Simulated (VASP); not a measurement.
# ScGaI6 (P4/mmm) in VASP: single point with r2SCAN+rVV10

Aim: the single point of ScGaI6 with r2SCAN+rVV10.

Program: VASP 6.6.1. These are calculated values, not measurements. Logs are shortened: lines on timing, memory, paths and dates and some standing lists are left out, and cuts for length are marked.

### Step 1. The cell of the first run

It takes space group P4/mmm (No. 123, tetragonal). Conventional cell: a = 5.332 Å, b = 5.332 Å, c = 10.041 Å, α = 90.00°, β = 90.00°, γ = 90.00°. Sc (site symmetry 4/mmm) has 12 I at 3.32 to 3.77 Å within 4.4 Å. Ga (site symmetry 4/mmm) has 12 I at 3.77 to 4.05 Å and 2 Sc at 5.02 Å within 5.1 Å. I (site symmetry 4/mmm) has 4 Ga at 3.77 Å and 10 I at 4.05 to 5.02 Å within 5.1 Å. Within 4.4 Å of I (site symmetry 4/mmm) lie 8 I at 3.32 Å and 4 Sc at 3.77 Å. Within 4.4 Å of I (site symmetry 2mm) lie 2 Sc at 3.32 Å and 9 I at 3.32 to 4.05 Å and 2 Ga at 4.05 Å.

### Step 2. Single point, r2SCAN+rVV10

POSCAR reads:

```
ScGaI6
1.0
    5.3318469846      0.0000000000      0.0000000000
    0.0000000000      5.3318469846      0.0000000000
    0.0000000000      0.0000000000     10.0411346660
Sc Ga I
1 1 6
Direct
    0.0000000000      0.0000000000      0.5000000000
    0.0000000000      0.0000000000      0.0000000000
    0.5000000000      0.5000000000      0.0000000000
    0.5000000000      0.5000000000      0.5000000000
    0.5000000000      0.0000000000      0.3031148321
    0.5000000000      0.0000000000      0.6968851679
    0.0000000000      0.5000000000      0.3031148321
    0.0000000000      0.5000000000      0.6968851679
```

INCAR.step1 reads:

```
PREC     = Accurate       # precision mode
ENCUT    = 520            # plane-wave cutoff, eV
ISMEAR   = -1             # smearing method
SIGMA    = 0.03           # smearing width, eV
LREAL    = F              # projectors in reciprocal space
LASPH    = T              # aspherical terms in the spheres
NELM     = 80             # most SCF steps
NBANDS   = 43             # bands
GGA      = PE             # functional
ALGO     = Normal         # electronic algorithm
EDIFF    = 1E-4           # SCF threshold, eV
LWAVE    = T              # write WAVECAR
LCHARG   = F              # write CHGCAR
```

INCAR.step2 reads:

```
PREC     = Accurate       # precision mode
ENCUT    = 520            # plane-wave cutoff, eV
EDIFF    = 1E-7           # SCF threshold, eV
ISMEAR   = -1             # smearing method
SIGMA    = 0.03           # smearing width, eV
LREAL    = F              # projectors in reciprocal space
LASPH    = T              # aspherical terms in the spheres
NELM     = 80             # most SCF steps
ALGO     = Normal         # electronic algorithm
ISIF     = 2              # what is computed and relaxed
LWAVE    = F              # write WAVECAR
LCHARG   = F              # write CHGCAR
METAGGA  = R2SCAN         # meta-GGA
LMIXTAU  = T            
LUSE_VDW = T            
IVDW_NL  = 2            
BPARAM   = 11.95        
CPARAM   = 0.0093       
NBANDS   = 43             # bands
ISTART   = 1
```

KPOINTS reads:

```
regular mesh
0
Gamma
  4 4 4
```

Potentials or basis: VASP PAW PBE potentials, release 64 (Sc_sv, Ga_d, I).

The run is started by

```
$ cat potpaw_PBE.64/Sc_sv/POTCAR potpaw_PBE.64/Ga_d/POTCAR potpaw_PBE.64/I/POTCAR > POTCAR
$ cp INCAR.step1 INCAR
$ mpirun -np 1 vasp_std > vasp.out
$ cp INCAR.step2 INCAR
$ mpirun -np 1 vasp_std > vasp.out
```

OUTCAR:

```text
PREC = Accurate
   ENCUT = 520
   EDIFF = 1E-7
   ISMEAR = -1
   LREAL = F
   LASPH = T
   NELM = 80
   ISIF = 2
   METAGGA = R2SCAN
   IVDW_NL = 2
   BPARAM = 11.95
   ISTART = 1

 ion  position               nearest neighbor table
   1  0.000  0.000  0.500-   5 3.32   6 3.32   7 3.32   8 3.32   7 3.32   8 3.32   5 3.32   6 3.32

   2  0.000  0.000  0.000-
   3  0.500  0.500  0.000-
   4  0.500  0.500  0.500-   5 3.32   6 3.32   7 3.32   8 3.32   5 3.32   6 3.32   7 3.32   8 3.32

   5  0.500  0.000  0.303-   1 3.32   4 3.32   4 3.32   1 3.32
   6  0.500  0.000  0.697-   1 3.32   4 3.32   4 3.32   1 3.32
   7  0.000  0.500  0.303-   1 3.32   4 3.32   1 3.32   4 3.32
   8  0.000  0.500  0.697-   1 3.32   4 3.32   1 3.32   4 3.32

  LATTYP: Found a simple tetragonal cell.
 ALAT       =     5.3318469846
 C/A-ratio  =     1.8832375901

  Lattice vectors:

 A1 = (   5.3318469846,   0.0000000000,   0.0000000000)
 A2 = (   0.0000000000,   5.3318469846,   0.0000000000)
 A3 = (   0.0000000000,   0.0000000000,  10.0411346660)

Analysis of symmetry for initial positions (statically):
=====================================================================
 Subroutine PRICEL returns:
 Original cell was already a primitive cell.

 Routine SETGRP: Setting up the symmetry group for a
 simple tetragonal supercell.

 Subroutine GETGRP returns: Found 16 space group operations
 (whereof 16 operations were pure point group operations)
 out of a pool of 16 trial point group operations.

The static configuration has the point symmetry D_4h.

Analysis of symmetry for dynamics (positions and initial velocities):
=====================================================================
 Subroutine PRICEL returns:
 Original cell was already a primitive cell.

 Routine SETGRP: Setting up the symmetry group for a
 simple tetragonal supercell.

 Subroutine GETGRP returns: Found 16 space group operations
 (whereof 16 operations were pure point group operations)
 out of a pool of 16 trial point group operations.

The dynamic configuration has the point symmetry D_4h.

 Subroutine INISYM returns: Found 16 space group operations
 (whereof 16 operations are pure point group operations),
[... 101 lines left out ...]
   EDIFF  = 0.1E-06   stopping-criterion for ELM
   LREAL  =      F    real-space projection
   EDIFFG = 0.1E-05   stopping-criterion for IOM
   NSW    =      0    number of steps for IOM
   IBRION =     -1    ionic relax: 0-MD 1-quasi-New 2-CG
   NFREE  =      0    steps in history (QN), initial steepest desc. (CG)
   ISIF   =      2    stress and relaxation
   ISYM   =      2    0-nonsym 1-usesym 2-fastsym
   POTIM  = 0.5000    time-step for ionic-motion
   TEBEG  =    0.0;   TEEND  =   0.0 temperature during run
   PSTRESS=    0.0 pullay stress
   NELECT =      66.0000    total number of electrons
   NUPDOWN=      -1.0000    fix difference up-down
   EMIN   =  10.00;   EMAX   =-10.00  energy-range for DOS
   EFERMI =   0.00;   METHOD = LEGACY
   ISMEAR =    -1;   SIGMA  =   0.03  broadening in eV -4-tet -1-fermi 0-gaus
   EFERMI_NEDOS =   21; number of points for ismear=-14 and -15
   IALGO  =     38    algorithm
   IMIX   =      4    mixing-type and parameters
     AMIX     =   0.40;   BMIX     =  1.00
     AMIX_MAG =   1.60;   BMIX_MAG =  1.00
  volume/ion in A,a.u.               =      35.68       240.79
  Fermi-wavevector in a.u.,A,eV,Ry     =   1.004793  1.898784 13.736574  1.009610
  Thomas-Fermi vector in A             =   2.137432
   LORBIT       =      0    0 simple, 1 ext, 2 COOP (PROOUT), +10 PAW based schemes
   METAGGA = R2SCAN    functional components
   LHFCALC =     F    Hartree Fock is set to
   AEXX    =    0.0000 exact exchange contribution
   IVDW_NL    =     2    kernel type
   BPARAM     =11.9500
   IVDW    =     0    specifies the selected vdW correction
   LEPSILON=     F    determine dielectric tensor
   LRPA    =     F    only Hartree local field effects (RPA)
 non-spin polarized calculation
  energy-cutoff  :      520.00
  volume of cell :      285.46
 maximum number of plane-waves:      7720
 NGX is ok and might be reduce to    40

 number of electron      66.0000013 magnetization

 Free energy of the ion-electron system (eV)
  ---------------------------------------------------
  ext. energy  EPLUGINS =         0.00000000
  ---------------------------------------------------
  free energy    TOTEN  =      -169.21346805 eV

  energy without entropy =     -169.18322302  energy(sigma->0) =     -169.19834553

 E-fermi :   3.7745     XC(G=0):  -9.1301

 val. band max:        3.7624470420   @ k =   0.2500   0.2500   0.5000
 cond. band min:       3.7760629203   @ k =   0.5000   0.0000   0.5000
 fundamental gap:      0.0136158783
 Fermi energy:         3.7745082968

 k-point     1 :       0.0000    0.0000    0.0000
  band No.  band energies     occupation
      1     -49.9862      2.00000
      2     -27.5700      2.00000
      3     -27.5528      2.00000
      4     -27.5528      2.00000
      5     -11.9747      2.00000
      6     -11.9646      2.00000
[... 817 lines left out ...]
     42       7.5327      0.00000
     43       7.9225      0.00000

------------------------ aborting loop because EDIFF is reached ----------------------------------------

  FORCE on cell =-STRESS in cart. coord.  units (eV):
  Direction    XX          YY          ZZ          XY          YZ          ZX
  --------------------------------------------------------------------------------------
  -------------------------------------------------------------------------------------
  Total        0.2909423      0.2909423      0.2937039      0.0000000      0.0000000     -0.0000000
  in kB        1.6329740      1.6329740      1.6484745      0.0000000      0.0000000     -0.0000000
  external PRESSURE =       1.6381408 kB  Pullay stress =       0.0000000 kB

 VOLUME and BASIS-vectors are now :
 -----------------------------------------------------------------------------
  energy-cutoff  :      520.00
  volume of cell :      285.46
      direct lattice vectors                 reciprocal lattice vectors
     5.331846985  0.000000000  0.000000000     0.187552269  0.000000000  0.000000000
     0.000000000  5.331846985  0.000000000     0.000000000  0.187552269  0.000000000
     0.000000000  0.000000000 10.041134666     0.000000000  0.000000000  0.099590338

 POSITION                                       TOTAL-FORCE (eV/Angst)
 -----------------------------------------------------------------------------------
      0.00000      0.00000      5.02057         0.000000      0.000000      0.000000
      0.00000      0.00000      0.00000         0.000000      0.000000      0.000000
      2.66592      2.66592      0.00000         0.000000      0.000000      0.000000
      2.66592      2.66592      5.02057         0.000000      0.000000      0.000000
      2.66592      0.00000      3.04362        -0.000000      0.000000     -0.015399
      2.66592      0.00000      6.99752         0.000000      0.000000      0.015399
      0.00000      2.66592      3.04362         0.000000      0.000000     -0.015399
      0.00000      2.66592      6.99752         0.000000     -0.000000      0.015399
 -----------------------------------------------------------------------------------
    total drift:                                0.000000      0.000000     -0.000000

  FREE ENERGIE OF THE ION-ELECTRON SYSTEM (eV)
  ---------------------------------------------------
  free  energy   TOTEN  =      -169.2134680452 eV

  energy  without entropy=     -169.1832230214  energy(sigma->0) =     -169.19834553
```

OUTCAR.step1:

```text
PREC = Accurate
   ENCUT = 520
   ISMEAR = -1
   LREAL = F
   LASPH = T
[... 1065 lines left out ...]
      2.66592      0.00000      3.04362         0.000000     -0.000000      0.001908
      2.66592      0.00000      6.99752        -0.000000     -0.000000     -0.001908
      0.00000      2.66592      3.04362        -0.000000      0.000000      0.001908
      0.00000      2.66592      6.99752        -0.000000      0.000000     -0.001908
 -----------------------------------------------------------------------------------
    total drift:                                0.000000      0.000000     -0.000000

  FREE ENERGIE OF THE ION-ELECTRON SYSTEM (eV)
  ---------------------------------------------------
  free  energy   TOTEN  =       -19.0115878221 eV

  energy  without entropy=      -18.9801682107  energy(sigma->0) =      -18.99587802
```

Run time: 9.5 min. Hardware: 1 thread of Intel Xeon 6975P-C (Granite Rapids), shared host; peak memory 0.93 GiB.

Results:

| Property | Result |
| --- | --- |
| Free energy | -169.2135 eV |
| Pressure | 0.2 GPa |
| Largest force | 0.015 eV/Å |
| Band gap on the k mesh | zero (bands 33 and 34 overlap by 0.21 eV) |

Forces on the atoms (eV/Å):
```
Sc   0.000  0.000  0.000
Ga   0.000  0.000  0.000
I    0.000  0.000  0.000
I    0.000  0.000  0.000
I    0.000  0.000 -0.015
I    0.000  0.000  0.015
I    0.000  0.000 -0.015
I    0.000  0.000  0.015
```

Caveat: semilocal functionals underestimate gaps, and a narrow one can read as zero; the PAW data sets were made with another functional, which shifts forces and pressure a little; spin-orbit coupling is left out, which moves the levels of the heavy elements.
